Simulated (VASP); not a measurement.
# Ba4Er (Fd-3m) in VASP: relaxation of cell and atoms with PBE

Aim: the relaxation of cell and atoms of Ba4Er with PBE.

All numbers are computed with VASP 6.6.1; they aren't measurements. Logs are shortened: lines on timing, memory, paths and dates and some standing lists are left out, and cuts for length are marked.

## 1. The cell of the first run

It takes space group Fd-3m (No. 227, cubic). The conventional cell has a = 11.234 Å, b = 11.234 Å, c = 11.234 Å, α = 90.00°, β = 90.00°, γ = 90.00°. Ba (site symmetry -3m) has 2 Er at 2.43 Å within 3.2 Å. Within 5.2 Å of Ba (site symmetry -3m) lie 12 Ba at 3.97 Å and 6 Er at 4.66 Å. Er (site symmetry -43m) has 4 Ba at 2.43 Å within 3.2 Å.

The cell was generated, and may not be a known phase.

## 2. Relaxation of cell and atoms, PBE

File INCAR:

```
SYSTEM = Ba4Er
PREC     = Accurate       ! precision mode
ENCUT    = 500            ! plane-wave cutoff, eV
EDIFF    = 1E-7           ! SCF threshold, eV
ISMEAR   = 0              ! smearing method
SIGMA    = 0.2            ! smearing width, eV
LREAL    = .FALSE.        ! projectors in reciprocal space
LASPH    = .TRUE.         ! aspherical terms in the spheres
NELM     = 200            ! most SCF steps
ALGO     = Normal         ! electronic algorithm
ISIF     = 3              ! what is computed and relaxed
LWAVE    = .FALSE.        ! write WAVECAR
LCHARG   = .FALSE.        ! write CHGCAR
GGA      = PE             ! functional
IBRION   = 2              ! ionic algorithm
NSW      = 36             ! ionic steps
EDIFFG   = -0.08          ! ionic threshold
GGA_COMPAT= .FALSE.      
NELMIN   = 4            
LMAXMIX  = 6              ! l up to which the mixer works
```

File KPOINTS:

```
regular mesh
0
G
  3 3 3
  0 0 0
```

File POSCAR:

```
Ba4Er
1.0
    0.0000000000      5.6171235300      5.6171235300
    5.6171235300      0.0000000000      5.6171235300
    5.6171235300      5.6171235300      0.0000000000
Ba Er
8 2
Direct
    0.1250000000      0.1250000000      0.1250000000
    0.1250000000      0.1250000000      0.6250000000
    0.1250000000      0.6250000000      0.1250000000
    0.6250000000      0.1250000000      0.1250000000
    0.6250000000      0.6250000000      0.6250000000
    0.6250000000      0.6250000000      0.1250000000
    0.6250000000      0.1250000000      0.6250000000
    0.1250000000      0.6250000000      0.6250000000
    0.0000000000      0.0000000000      0.0000000000
    0.2500000000      0.2500000000      0.2500000000
```

Potentials or basis: VASP PAW PBE potentials, release 64 (Ba_sv, Er_3), 4f in core.

Started as:

```
> cat potpaw_PBE.64/Ba_sv/POTCAR potpaw_PBE.64/Er_3/POTCAR > POTCAR
> mpirun -np 1 vasp_std > vasp.out
```

OUTCAR:

```text
SYSTEM = Ba4Er
   PREC = Accurate
   ENCUT = 500
   EDIFF = 1E-7
   ISMEAR = 0
   LREAL = .FALSE.
   LASPH = .TRUE.
   NELM = 200
   ISIF = 3
   GGA = PE
   IBRION = 2
   NSW = 36
   EDIFFG = -0.08
   NELMIN = 4

 ion  position               nearest neighbor table
   1  0.125  0.125  0.125-   9 2.43  10 2.43   4 3.97   2 3.97   3 3.97   2 3.97   7 3.97   8 3.97
                             3 3.97   6 3.97   8 3.97   4 3.97   6 3.97   7 3.97
   2  0.125  0.125  0.625-   9 2.43  10 2.43   8 3.97   1 3.97   7 3.97   1 3.97   3 3.97   4 3.97
                             3 3.97   5 3.97   8 3.97   4 3.97   5 3.97   7 3.97
   3  0.125  0.625  0.125-   9 2.43  10 2.43   8 3.97   1 3.97   6 3.97   2 3.97   5 3.97   8 3.97
                             1 3.97   2 3.97   4 3.97   4 3.97   5 3.97   6 3.97
   4  0.625  0.125  0.125-   9 2.43  10 2.43   7 3.97   1 3.97   6 3.97   2 3.97   5 3.97   7 3.97
                             3 3.97   5 3.97   6 3.97   1 3.97   2 3.97   3 3.97
   5  0.625  0.625  0.625-   6 3.97   7 3.97   8 3.97   3 3.97   4 3.97   6 3.97   2 3.97   4 3.97
                             7 3.97   2 3.97   3 3.97   8 3.97
   6  0.625  0.625  0.125-   3 3.97   4 3.97   5 3.97   5 3.97   7 3.97   8 3.97   1 3.97   4 3.97
                             7 3.97   1 3.97   3 3.97   8 3.97
   7  0.625  0.125  0.625-   2 3.97   4 3.97   5 3.97   1 3.97   4 3.97   6 3.97   5 3.97   6 3.97
                             8 3.97   1 3.97   2 3.97   8 3.97
   8  0.125  0.625  0.625-   2 3.97   3 3.97   5 3.97   1 3.97   3 3.97   6 3.97   1 3.97   2 3.97
                             7 3.97   5 3.97   6 3.97   7 3.97
   9  0.000  0.000  0.000-   2 2.43   3 2.43   4 2.43   1 2.43
  10  0.250  0.250  0.250-   2 2.43   3 2.43   4 2.43   1 2.43

  LATTYP: Found a face centered cubic cell.
 ALAT       =    11.2342470600

  Lattice vectors:

 A1 = (   0.0000000000,   5.6171235300,   5.6171235300)
 A2 = (   5.6171235300,   0.0000000000,   5.6171235300)
 A3 = (   5.6171235300,   5.6171235300,   0.0000000000)

Analysis of symmetry for initial positions (statically):
=====================================================================
 Subroutine PRICEL returns:
 Original cell was already a primitive cell.

 Routine SETGRP: Setting up the symmetry group for a
 face centered cubic supercell.

 Subroutine GETGRP returns: Found 48 space group operations
 (whereof 24 operations were pure point group operations)
 out of a pool of 48 trial point group operations.

The static configuration has the point symmetry T_d .
 The point group associated with its full space group is O_h .

Analysis of symmetry for dynamics (positions and initial velocities):
=====================================================================
 Subroutine PRICEL returns:
 Original cell was already a primitive cell.

 Routine SETGRP: Setting up the symmetry group for a
 face centered cubic supercell.

 Subroutine GETGRP returns: Found 48 space group operations
 (whereof 24 operations were pure point group operations)
 out of a pool of 48 trial point group operations.

The dynamic configuration has the point symmetry T_d .
 The point group associated with its full space group is O_h .

 Subroutine INISYM returns: Found 48 space group operations
 (whereof 24 operations are pure point group operations),
 and found     1 'primitive' translations

----------------------------------------------------------------------------------------

                                     Primitive cell

  volume of cell :     354.4638

  direct lattice vectors                    reciprocal lattice vectors
     0.000000000  5.617123530  5.617123530    -0.089013531  0.089013531  0.089013531
     5.617123530  0.000000000  5.617123530     0.089013531 -0.089013531  0.089013531
     5.617123530  5.617123530  0.000000000     0.089013531  0.089013531 -0.089013531

  length of vectors
     7.943812278  7.943812278  7.943812278     0.154175958  0.154175958  0.154175958

  position of ions in fractional coordinates (direct lattice)
     0.125000000  0.125000000  0.125000000
[... 119 lines left out ...]
  ext. energy  EPLUGINS =         0.00000000
  ---------------------------------------------------
  free energy    TOTEN  =        -6.38624474 eV

  energy without entropy =       -6.18877063  energy(sigma->0) =       -6.28750769

 E-fermi :   3.6154     XC(G=0):  -9.2685

 val. band max:        3.5040214728   @ k =  -0.3333   0.3333   0.0000
 cond. band min:       3.6572503896   @ k =   0.3333   0.3333   0.0000
 fundamental gap:      0.1532289168
 Fermi energy:         3.6153926197

 k-point     1 :       0.0000    0.0000    0.0000
  band No.  band energies     occupation
      1     -25.3673      2.00000
      2     -25.3673      2.00000
      3     -25.3673      2.00000
      4     -24.9678      2.00000
      5     -24.8327      2.00000
      6     -24.8327      2.00000
[... 233 lines left out ...]
     57       4.6476      0.00000
     58       5.0191      0.00000

------------------------ aborting loop because EDIFF is reached ----------------------------------------

  FORCE on cell =-STRESS in cart. coord.  units (eV):
  Direction    XX          YY          ZZ          XY          YZ          ZX
  --------------------------------------------------------------------------------------
  -------------------------------------------------------------------------------------
  Total       44.7406988     44.7406988     44.7406988      0.0000000      0.0000000      0.0000000
  in kB      202.2280645    202.2280645    202.2280645      0.0000000      0.0000000      0.0000000
  external PRESSURE =     202.2280645 kB  Pullay stress =       0.0000000 kB

 VOLUME and BASIS-vectors are now :
 -----------------------------------------------------------------------------
  energy-cutoff  :      500.00
  volume of cell :      354.46
      direct lattice vectors                 reciprocal lattice vectors
     0.000000000  5.617123530  5.617123530    -0.089013531  0.089013531  0.089013531
     5.617123530  0.000000000  5.617123530     0.089013531 -0.089013531  0.089013531
     5.617123530  5.617123530  0.000000000     0.089013531  0.089013531 -0.089013531

 POSITION                                       TOTAL-FORCE (eV/Angst)
 -----------------------------------------------------------------------------------
      1.40428      1.40428      1.40428         0.000000     -0.000000      0.000000
      4.21284      4.21284      1.40428         0.000000     -0.000000      0.000000
      4.21284      1.40428      4.21284         0.000000     -0.000000      0.000000
      1.40428      4.21284      4.21284         0.000000     -0.000000      0.000000
      7.02140      7.02140      7.02140         0.000000     -0.000000      0.000000
      4.21284      4.21284      7.02140         0.000000     -0.000000      0.000000
      4.21284      7.02140      4.21284         0.000000     -0.000000      0.000000
      7.02140      4.21284      4.21284         0.000000     -0.000000      0.000000
      0.00000      0.00000      0.00000         0.000000      0.000000      0.000000
      2.80856      2.80856      2.80856        -0.000000     -0.000000     -0.000000
 -----------------------------------------------------------------------------------
    total drift:                                0.000000      0.000000      0.000000

  FREE ENERGIE OF THE ION-ELECTRON SYSTEM (eV)
  ---------------------------------------------------
  free  energy   TOTEN  =        -6.3862447413 eV

  energy  without entropy=       -6.1887706321  energy(sigma->0) =       -6.28750769

--------------------------------------- Ionic step        2  -------------------------------------------

 number of electron      97.9999992 magnetization

 Free energy of the ion-electron system (eV)
  ---------------------------------------------------
  ext. energy  EPLUGINS =         0.00000000
  ---------------------------------------------------
  free energy    TOTEN  =       -16.71061513 eV

  energy without entropy =      -16.47532026  energy(sigma->0) =      -16.59296770

 E-fermi :   1.1298     XC(G=0):  -7.1794

 val. band max:        1.0247854652   @ k =  -0.3333   0.3333   0.0000
 cond. band min:       1.1867048668   @ k =  -0.3333   0.3333   0.0000
 fundamental gap:      0.1619194016
 Fermi energy:         1.1298141607

 k-point     1 :       0.0000    0.0000    0.0000
  band No.  band energies     occupation
      1     -28.3403      2.00000
      2     -28.3315      2.00000
      3     -28.3315      2.00000
      4     -28.3315      2.00000
      5     -27.2203      2.00000
      6     -27.2203      2.00000
[... 233 lines left out ...]
     57       1.8571      0.00000
     58       2.0384      0.00000

------------------------ aborting loop because EDIFF is reached ----------------------------------------

  FORCE on cell =-STRESS in cart. coord.  units (eV):
  Direction    XX          YY          ZZ          XY          YZ          ZX
  --------------------------------------------------------------------------------------
  -------------------------------------------------------------------------------------
  Total        0.6357172      0.6357172      0.6357172     -0.0000000     -0.0000000     -0.0000000
  in kB        1.5987196      1.5987196      1.5987196     -0.0000000     -0.0000000     -0.0000000
  external PRESSURE =       1.5987196 kB  Pullay stress =       0.0000000 kB

 VOLUME and BASIS-vectors are now :
 -----------------------------------------------------------------------------
  energy-cutoff  :      500.00
  volume of cell :      637.09
      direct lattice vectors                 reciprocal lattice vectors
    -0.000000000  6.829529122  6.829529122    -0.073211490  0.073211490  0.073211490
     6.829529122  0.000000000  6.829529122     0.073211490 -0.073211490  0.073211490
     6.829529122  6.829529122  0.000000000     0.073211490  0.073211490 -0.073211490

 POSITION                                       TOTAL-FORCE (eV/Angst)
 -----------------------------------------------------------------------------------
      1.70738      1.70738      1.70738        -0.000000      0.000000      0.000000
      5.12215      5.12215      1.70738        -0.000000      0.000000      0.000000
      5.12215      1.70738      5.12215        -0.000000      0.000000      0.000000
      1.70738      5.12215      5.12215        -0.000000      0.000000      0.000000
      8.53691      8.53691      8.53691        -0.000000      0.000000      0.000000
      5.12215      5.12215      8.53691        -0.000000      0.000000      0.000000
      5.12215      8.53691      5.12215        -0.000000      0.000000      0.000000
      8.53691      5.12215      5.12215        -0.000000      0.000000      0.000000
      0.00000      0.00000      0.00000        -0.000000     -0.000000     -0.000000
      3.41476      3.41476      3.41476         0.000000      0.000000      0.000000
 -----------------------------------------------------------------------------------
    total drift:                                0.000000      0.000000      0.000000

  FREE ENERGIE OF THE ION-ELECTRON SYSTEM (eV)
  ---------------------------------------------------
  free  energy   TOTEN  =       -16.7106151325 eV

  energy  without entropy=      -16.4753202633  energy(sigma->0) =      -16.59296770

 reached required accuracy - stopping structural energy minimisation
```

It took 6.6 min on 1 thread of Intel Xeon Platinum 8259CL at 2.50GHz (Skylake/Cascade Lake), shared host; peak memory 0.53 GiB.

Results:

- Free energy: -16.7106 eV
- Relaxed volume: 63.71 Å³/atom
- Relaxed cell: a = 9.658 Å, b = 9.658 Å, c = 9.658 Å, α = 60.00°, β = 60.00°, γ = 60.00°
- Space group after relaxing (to 0.1 Å): Fd-3m (No. 227)
- Energy gained by relaxing: 1032.4 meV/atom
- Ionic steps: 2
- Pressure after relaxing: 0.2 GPa
- Band gap on the k mesh: zero (bands 49 and 50 overlap by 0.04 eV)

Step by step:
```tsv
step	energy change (eV)	largest force (eV/Å)	pressure (GPa)	volume (Å³)
1	0.0000	0.0000	20.22	354.46
2	-10.3244	0.0000	0.16	637.09
```

Final structure:
```yaml
crystal:
  lattice:
    - [0.00000, 6.82953, 6.82953]
    - [6.82953, 0.00000, 6.82953]
    - [6.82953, 6.82953, 0.00000]
  atoms:
    - { symbol: Ba, position: [0.12500, 0.12500, 0.12500] }
    - { symbol: Ba, position: [0.12500, 0.12500, 0.62500] }
    - { symbol: Ba, position: [0.12500, 0.62500, 0.12500] }
    - { symbol: Ba, position: [0.62500, 0.12500, 0.12500] }
    - { symbol: Ba, position: [0.62500, 0.62500, 0.62500] }
    - { symbol: Ba, position: [0.62500, 0.62500, 0.12500] }
    - { symbol: Ba, position: [0.62500, 0.12500, 0.62500] }
    - { symbol: Ba, position: [0.12500, 0.62500, 0.62500] }
    - { symbol: Er, position: [0.00000, 0.00000, 0.00000] }
    - { symbol: Er, position: [0.25000, 0.25000, 0.25000] }
```

Caveat: the volume moved by over 15 % at a fixed basis, so the end points are rough; spin-orbit coupling is left out, which moves the levels of the heavy elements; the 4f electrons are frozen in the core, so they carry no moment and show no levels.

The gap in the log of VASP goes by the Fermi energy; the results here count the filled bands.